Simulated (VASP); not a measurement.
# Br (Cmce) in VASP: further runs

The runs below take Br through single point, relaxation of cell and atoms, with PBE+D3(BJ).

All numbers are computed with VASP 6.6.1; they aren't measurements. Logs are shortened: lines on timing, memory, paths and dates and some standing lists are left out, and cuts for length are marked.

## 1. The cell of the first run

The structure is orthorhombic, space group Cmce (No. 64). Conventional cell: a = 6.988 Å, b = 4.143 Å, c = 8.584 Å, α = 90.00°, β = 90.00°, γ = 90.00°. Br (site symmetry m) has 3 Br at 2.40 to 3.06 Å within 3.2 Å.

## 2. Single point, PBE+D3(BJ)

File INCAR:

```
SYSTEM = Br
PREC = Accurate
ENCUT = 520
EDIFF = 1E-6
ISMEAR = 0
SIGMA = 0.02
LREAL = .False.
LASPH = .True.
NELM = 100
ALGO = Normal
ISIF = 2
LWAVE = .False.
LCHARG = .False.
GGA = PE
IVDW = 12
NBANDS = 22
```

File KPOINTS:

```
Automatic mesh
0
Gamma
  8 8 4
  0 0 0
```

File POSCAR:

```
Br
1.0
    3.4940473372     -2.0714607021      0.0000000000
    3.4940473372      2.0714607021      0.0000000000
    0.0000000000      0.0000000000      8.5836131114
Br
4
Direct
    0.8491179183      0.1508820817      0.1191117320
    0.6508820817      0.3491179183      0.6191117320
    0.1508820817      0.8491179183      0.8808882680
    0.3491179183      0.6508820817      0.3808882680
```

Potentials or basis: VASP PAW PBE potentials, release 64 (Br).

The run is started by

```bash
> cat potpaw_PBE.64/Br/POTCAR > POTCAR
> mpirun -np 1 vasp_std > vasp.out
```

OUTCAR:

```text
SYSTEM = Br
   PREC = Accurate
   ENCUT = 520
   EDIFF = 1E-6
   ISMEAR = 0
   LREAL = .False.
   LASPH = .True.
   NELM = 100
   ISIF = 2
   GGA = PE
   IVDW = 12
 IVDW          = 12

 ion  position               nearest neighbor table
   1  0.849  0.151  0.119-   3 2.40
   2  0.651  0.349  0.619-   4 2.40
   3  0.151  0.849  0.881-   1 2.40
   4  0.349  0.651  0.381-   2 2.40

  LATTYP: Found a base centered orthorhombic cell.
 ALAT       =     4.1429214042
 B/A-ratio  =     1.6867553093
 C/A-ratio  =     2.0718744755

  Lattice vectors:

 A1 = (  -3.4940473372,  -2.0714607021,   0.0000000000)
 A2 = (   3.4940473372,  -2.0714607021,   0.0000000000)
 A3 = (   0.0000000000,   0.0000000000,   8.5836131114)

Analysis of symmetry for initial positions (statically):
=====================================================================
 Subroutine PRICEL returns:
 Original cell was already a primitive cell.

 Routine SETGRP: Setting up the symmetry group for a
 base centered orthorhombic supercell.

 Subroutine GETGRP returns: Found  8 space group operations
 (whereof  4 operations were pure point group operations)
 out of a pool of  8 trial point group operations.

The static configuration has the point symmetry C_2h.
 The point group associated with its full space group is D_2h.

Analysis of symmetry for dynamics (positions and initial velocities):
=====================================================================
 Subroutine PRICEL returns:
 Original cell was already a primitive cell.

 Routine SETGRP: Setting up the symmetry group for a
 base centered orthorhombic supercell.

 Subroutine GETGRP returns: Found  8 space group operations
 (whereof  4 operations were pure point group operations)
 out of a pool of  8 trial point group operations.

The dynamic configuration has the point symmetry C_2h.
 The point group associated with its full space group is D_2h.

 Subroutine INISYM returns: Found  8 space group operations
 (whereof  4 operations are pure point group operations),
 and found     1 'primitive' translations

----------------------------------------------------------------------------------------

                                     Primitive cell

  volume of cell :     124.2526

  direct lattice vectors                    reciprocal lattice vectors
     3.494047337 -2.071460702  0.000000000     0.143100523 -0.241375566  0.000000000
     3.494047337  2.071460702  0.000000000     0.143100523  0.241375566  0.000000000
     0.000000000  0.000000000  8.583613111     0.000000000  0.000000000  0.116501057
[... 89 lines left out ...]
   LREAL  =      F    real-space projection
   EDIFFG = 0.1E-04   stopping-criterion for IOM
   NSW    =      0    number of steps for IOM
   IBRION =     -1    ionic relax: 0-MD 1-quasi-New 2-CG
   NFREE  =      0    steps in history (QN), initial steepest desc. (CG)
   ISIF   =      2    stress and relaxation
   ISYM   =      2    0-nonsym 1-usesym 2-fastsym
   POTIM  = 0.5000    time-step for ionic-motion
   TEBEG  =    0.0;   TEEND  =   0.0 temperature during run
   PSTRESS=    0.0 pullay stress
   NELECT =      28.0000    total number of electrons
   NUPDOWN=      -1.0000    fix difference up-down
   EMIN   =  10.00;   EMAX   =-10.00  energy-range for DOS
   EFERMI =   0.00;   METHOD = LEGACY
   ISMEAR =     0;   SIGMA  =   0.02  broadening in eV -4-tet -1-fermi 0-gaus
   EFERMI_NEDOS =   21; number of points for ismear=-14 and -15
   IALGO  =     38    algorithm
   IMIX   =      4    mixing-type and parameters
     AMIX     =   0.40;   BMIX     =  1.00
     AMIX_MAG =   1.60;   BMIX_MAG =  1.00
  volume/ion in A,a.u.               =      31.06       209.62
  Fermi-wavevector in a.u.,A,eV,Ry     =   0.996229  1.882599 13.503391  0.992471
  Thomas-Fermi vector in A             =   2.128303
   LORBIT       =      0    0 simple, 1 ext, 2 COOP (PROOUT), +10 PAW based schemes
   GGA     = PE    functional components
   LHFCALC =     F    Hartree Fock is set to
   AEXX    =    0.0000 exact exchange contribution
   IVDW    =    12    specifies the selected vdW correction
   LEPSILON=     F    determine dielectric tensor
   LRPA    =     F    only Hartree local field effects (RPA)
 non-spin polarized calculation
 Gauss-broadening in eV      SIGMA  =   0.02
  energy-cutoff  :      520.00
  volume of cell :      124.25
 maximum number of plane-waves:      3380
   NGX = 15   NGY = 15   NGZ = 31

 number of electron      27.9999994 magnetization

 Free energy of the ion-electron system (eV)
  ---------------------------------------------------
  ext. energy  EPLUGINS =         0.00000000
  ---------------------------------------------------
  free energy    TOTEN  =        -6.46331985 eV

  energy without entropy =       -6.46331985  energy(sigma->0) =       -6.46331985

 E-fermi :   0.5029     XC(G=0):  -8.2853

 val. band max:        0.4111704194   @ k =   0.0000   0.0000   0.0000
 cond. band min:       1.7283583616   @ k =   0.1250  -0.0000   0.0000
 fundamental gap:      1.3171879422
 Fermi energy:         0.5029469402

 k-point     1 :       0.0000    0.0000    0.0000
  band No.  band energies     occupation
      1     -15.5195      2.00000
      2     -14.8390      2.00000
      3     -13.3973      2.00000
      4     -12.1540      2.00000
      5      -4.7221      2.00000
      6      -3.1877      2.00000
[... 589 lines left out ...]
     21       9.6082      0.00000
     22       9.6772      0.00000

 [... further k-points ...]

------------------------ aborting loop because EDIFF is reached ----------------------------------------

 Edisp (eV)   -0.92745

 E8    (eV) :    -0.3674

  FORCE on cell =-STRESS in cart. coord.  units (eV):
  Direction    XX          YY          ZZ          XY          YZ          ZX
  --------------------------------------------------------------------------------------
  -------------------------------------------------------------------------------------
  Total      -0.00499     0.01881     0.02551     0.00000     0.00000     0.00000
  in kB      -0.06440     0.24253     0.32893     0.00000     0.00000     0.00000
  external pressure =        0.17 kB  Pullay stress =        0.00 kB

 VOLUME and BASIS-vectors are now :
 -----------------------------------------------------------------------------
  energy-cutoff  :      520.00
  volume of cell :      124.25
      direct lattice vectors                 reciprocal lattice vectors
     3.494047337 -2.071460702  0.000000000     0.143100523 -0.241375566  0.000000000
     3.494047337  2.071460702  0.000000000     0.143100523  0.241375566  0.000000000
     0.000000000  0.000000000  8.583613111     0.000000000  0.000000000  0.116501057

 POSITION                                       TOTAL-FORCE (eV/Angst)
 -----------------------------------------------------------------------------------
      3.49405     -1.44637      1.02241         0.000000      0.003571      0.005891
      3.49405     -0.62509      5.31422         0.000000     -0.003571      0.005891
      3.49405      1.44637      7.56120         0.000000     -0.003571     -0.005891
      3.49405      0.62509      3.26940         0.000000      0.003571     -0.005891
 -----------------------------------------------------------------------------------
    total drift:                                0.000000     -0.000000     -0.000000

  FREE ENERGIE OF THE ION-ELECTRON SYSTEM (eV)
  ---------------------------------------------------
  free  energy   TOTEN  =        -7.3907725123 eV

  energy  without entropy=       -7.3907725123  energy(sigma->0) =       -7.39077251
```

Wall time 2 min (1 thread of Intel Xeon 8259CL, shared host); peak memory 0.27 GiB.

What came out:

| Item | Value |
| --- | --- |
| Free energy | -7.3908 eV |
| Pressure | 0.0 GPa |
| Largest force | 0.007 eV/Å |
| Band gap on the k mesh | 1.32 eV (least direct gap 1.36 eV) |
| Dispersion energy per atom | -0.232 eV |

Forces on the atoms (eV/Å):
```
Br   0.000  0.004  0.006
Br   0.000 -0.004  0.006
Br   0.000 -0.004 -0.006
Br   0.000  0.004 -0.006
```

Levels at points of the mesh, in eV from the valence-band top:
| k point | band 12 | band 13 | band 14 | band 15 | band 16 | band 17 |
| --- | --- | --- | --- | --- | --- | --- |
| (0.00, 0.00, 0.00) | -0.60 | -0.44 | 0.00 | 1.36 | 2.29 | 5.94 |
| (0.50, 0.00, 0.00) | -1.50 | -0.68 | -0.68 | 2.44 | 2.44 | 6.84 |
| (0.50, 0.50, 0.00) | -1.56 | -0.71 | -0.25 | 1.32 | 2.09 | 6.75 |
| (0.00, 0.00, 0.50) | -1.12 | -0.19 | -0.19 | 1.62 | 1.62 | 6.57 |
| (0.50, 0.00, 0.50) | -0.84 | -0.05 | -0.05 | 1.75 | 1.75 | 7.26 |
| (0.50, 0.50, 0.50) | -1.28 | -0.98 | -0.98 | 1.54 | 1.54 | 7.87 |

## 3. Relaxation of cell and atoms, PBE+D3(BJ)

This run uses another cell than the first one, of 29.55 Å³/atom.

File INCAR:

```
PREC = Accurate
ENCUT = 600
EDIFF = 1E-7
ISMEAR = 0
SIGMA = 0.02
LREAL = F
LASPH = T
NELM = 100
ALGO = Normal
ISIF = 3
LWAVE = F
LCHARG = F
GGA = PE
IVDW = 12
IBRION = 2
NSW = 80
EDIFFG = -0.01
```

File KPOINTS:

```
regular mesh
0
Gamma
  8 8 4
```

File POSCAR:

```
Br
1.0
    3.3270855171     -2.0308343777      0.0000000000
    3.3270855171      2.0308343777      0.0000000000
    0.0000000000      0.0000000000      8.7478945108
Br
4
Direct
    0.8289227812      0.1710772188      0.1224043963
    0.6710772188      0.3289227812      0.6224043963
    0.1710772188      0.8289227812      0.8775956037
    0.3289227812      0.6710772188      0.3775956037
```

Potentials or basis: VASP PAW PBE potentials, release 64 (Br).

The run is started by

```bash
> cat potpaw_PBE.64/Br/POTCAR > POTCAR
> mpirun -np 1 vasp_std > vasp.out
```

Wall time 25 min (1 thread of Intel Xeon 8259CL, shared host); peak memory 0.32 GiB.

It converged, with:

| Item | Value |
| --- | --- |
| Free energy | -7.3908 eV |
| Relaxed volume | 31.09 Å³/atom |
| Relaxed cell | a = 4.062 Å, b = 4.062 Å, c = 8.577 Å, α = 90.00°, β = 90.00°, γ = 61.52° |
| Space group after relaxing (to 0.1 Å) | Cmce (No. 64) |
| Energy gained by relaxing | 42.0 meV/atom |
| Ionic steps | 18 |
| Pressure after relaxing | 0.0 GPa |
| Largest force after relaxing | 0.006 eV/Å |
| Band gap on the k mesh | 1.33 eV (least direct gap 1.37 eV) |
| Dispersion energy per atom | -0.232 eV |

Forces in eV/Å, atoms in the order of the input:
```
Br   0.000  0.000  0.006
Br   0.000  0.000  0.006
Br   0.000  0.000 -0.006
Br   0.000  0.000 -0.006
```

Step by step:
| step | energy change (eV) | largest force (eV/Å) | pressure (GPa) | volume (Å³) |
| --- | --- | --- | --- | --- |
| 1 | 0.0000 | 0.6791 | -1.92 | 118.21 |
| 2 | -0.0991 | 0.0905 | 2.23 | 112.16 |
| 3 | -0.1164 | 0.1992 | 0.91 | 113.73 |
| 4 | -0.1359 | 0.1361 | 0.71 | 115.84 |
| 5 | -0.1585 | 0.1609 | 0.46 | 121.49 |
| 6 | -0.1594 | 0.1630 | -0.60 | 124.64 |
| 7 | -0.1626 | 0.0971 | -0.12 | 123.14 |
| 8 | -0.1655 | 0.0638 | -0.07 | 123.53 |
| 9 | -0.1673 | 0.0317 | 0.00 | 124.11 |
| 10 | -0.1676 | 0.0105 | 0.04 | 124.15 |
| 11 | -0.1677 | 0.0183 | 0.08 | 124.18 |
| 12 | -0.1678 | 0.0141 | 0.03 | 124.31 |
| 13 | -0.1680 | 0.0134 | -0.05 | 124.54 |
| 14 | -0.1680 | 0.0120 | -0.04 | 124.52 |
| 15 | -0.1681 | 0.0108 | -0.03 | 124.46 |
| 16 | -0.1681 | 0.0203 | 0.01 | 124.35 |
| 17 | -0.1681 | 0.0132 | -0.01 | 124.42 |
| 18 | -0.1682 | 0.0064 | -0.02 | 124.37 |

Final structure:
```xyz
4
Lattice="3.4902 -2.0774 0.0000 3.4902 2.0774 0.0000 0.0000 0.0000 8.5768" Properties=species:S:1:pos:R:3 pbc="T T T"
Br    3.4902   -1.4502    1.0210
Br    3.4902   -0.6272    5.3094
Br    3.4902    1.4502    7.5558
Br    3.4902    0.6272    3.2674
```

Levels at points of the mesh, in eV from the valence-band top:
```csv
k point,band 10,band 11,band 12,band 13,band 14,band 15,band 16,band 17,band 18
"(0.00, 0.00, 0.00)",-1.43,-1.41,-0.60,-0.43,0.00,1.37,2.28,5.95,6.83
"(0.50, 0.00, 0.00)",-2.00,-1.48,-1.48,-0.67,-0.67,2.44,2.44,6.85,6.85
"(0.50, 0.50, 0.00)",-2.02,-2.00,-1.55,-0.71,-0.24,1.33,2.08,6.76,7.77
"(0.00, 0.00, 0.50)",-1.64,-1.11,-1.11,-0.18,-0.18,1.63,1.63,6.59,6.59
"(0.50, 0.00, 0.50)",-2.10,-0.83,-0.83,-0.04,-0.04,1.76,1.76,7.27,7.27
"(0.50, 0.50, 0.50)",-1.99,-1.27,-1.27,-0.97,-0.97,1.54,1.54,7.88,7.88
```
